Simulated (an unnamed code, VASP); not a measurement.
# Na2SrO2 in VASP and in the unnamed code

File INCAR:

```
SYSTEM = Na2SrO2
  ALGO = Normal
  EDIFF = 1E-6
  EDIFFG = -0.025
  ENCUT = 600
  GGA = PE
  IBRION = 2
  ISIF = 3
  ISMEAR = 0
  LASPH = .True.
  LCHARG = .False.
  LREAL = .False.
  LWAVE = .False.
  NELM = 60
  NSW = 80
  PREC = Accurate
  SIGMA = 0.1
```

The input KPOINTS:

```
k-points
0
Gamma
  4 2 2
  0 0 0
```

POSCAR

```
Na2SrO2
1.0
   -1.8778565402      3.2854874063      0.0513911568
   -0.0077212866      0.0937548113      6.2071565732
    5.7303956891      3.3413899629      0.0420605521
Na Sr O
4 2 4
Direct
    1.0155194589      0.6236420424      0.3270105740
    0.4893864202      0.6389712274      0.8120520696
    0.5007260593      0.3641169503      0.1816923376
    1.0175997559      0.4084044843      0.6855328884
    0.9711997914      0.9903945098      0.0211466457
    0.5006563486      1.0138960907      0.4923401969
    0.9625626065      0.1964369785      0.3354007605
    0.5129706660      0.2247512844      0.8127675987
    0.5224374677      0.7645555380      0.1705948728
    1.0069414254      0.7748308942      0.6614620557
```

Input for the unnamed code:

```yaml
crystal:
  lattice:
    - [-1.8778565402, 3.2854874063, 0.0513911568]
    - [-0.0077212866, 0.0937548113, 6.2071565732]
    - [5.7303956891, 3.3413899629, 0.0420605521]
  atoms:
    - { symbol: Na, position: [1.0155194589, 0.6236420424, 0.327010574] }
    - { symbol: Na, position: [0.4893864202, 0.6389712274, 0.8120520696] }
    - { symbol: Na, position: [0.5007260593, 0.3641169503, 0.1816923376] }
    - { symbol: Na, position: [1.0175997559, 0.4084044843, 0.6855328884] }
    - { symbol: Sr, position: [0.9711997914, 0.9903945098, 0.0211466457] }
    - { symbol: Sr, position: [0.5006563486, 1.0138960907, 0.4923401969] }
    - { symbol: O, position: [0.9625626065, 0.1964369785, 0.3354007605] }
    - { symbol: O, position: [0.512970666, 0.2247512844, 0.8127675987] }
    - { symbol: O, position: [0.5224374677, 0.764555538, 0.1705948728] }
    - { symbol: O, position: [1.0069414254, 0.7748308942, 0.6614620557] }
basis:
  ecutwfc: 420
kpoints:
  mp_grid: { grid: [4, 2, 2] }
hamiltonian:
  xc: pbe
scf:
  occupations: { method: gaussian, width: 0.1 }
  lower_state_search: "off"
output:
  forces: true
  stress: true
  eigenvalues: true
relax:
  adjacent_minimum: "off"
  f_tol: 0.025
  max_steps: 60
  cell: { stress_tol: 0.25 }
```

Change from the starting cell: cell x2, atoms moved at random (sigma 0.1 Å) and cell strained at random (1.5 %), then relaxed without symmetry.

Alike in both runs: task relaxation of cell and atoms; functional PBE; k mesh 4 × 2 × 2; occupations gaussian, width 0.1 eV; no spin polarisation.

```csv
,VASP,unnamed code
version,VASP 6.6.1,unnamed code
potentials or method,"VASP PAW PBE potentials, release 64 (Na_pv, Sr_sv, O)","scalar-relativistic, plane waves, PAW"
plane-wave cutoff (eV),600,420
valence electrons in the cell,72,80
```

|  | VASP | unnamed code | unnamed code less VASP |
| --- | --- | --- | --- |
| gap on the k mesh at the Fermi level, each at its own relaxed structure (eV) | 2.60 | 2.63 | +0.021 |
| relaxed volume (Å³/atom) | 15.63 | 15.58 | -0.050 |
| relaxed length of the cell vector where the two differ most in proportion (Å) | 3.794 | 3.789 | -0.0053 |

VASP's potentials hold 72 valence electrons a cell and the unnamed code's 80, so a difference there can come from the potentials and not from the codes.

The k mesh is coarse, so the values compare programs but aren't converged.

Time and hardware:

|  | VASP | unnamed code |
| --- | --- | --- |
| wall time | not given | 36 s |
| run on | 1 core | 1 thread |
| processor | Intel Xeon Platinum 8375C (Ice Lake) | Arm Neoverse V2 |
| launch command | `mpirun -np 1 vasp_std > vasp.out` | `dft run input.yaml --threads 1 --pin off --max-ram 2048MiB --backend cpu --events-out ev --progress --plain --runs-dir out` |

Each run was timed once on a shared host, so it is rough. The unnamed code's time covers its whole relaxation, of 5 steps. The unnamed code was a development build.
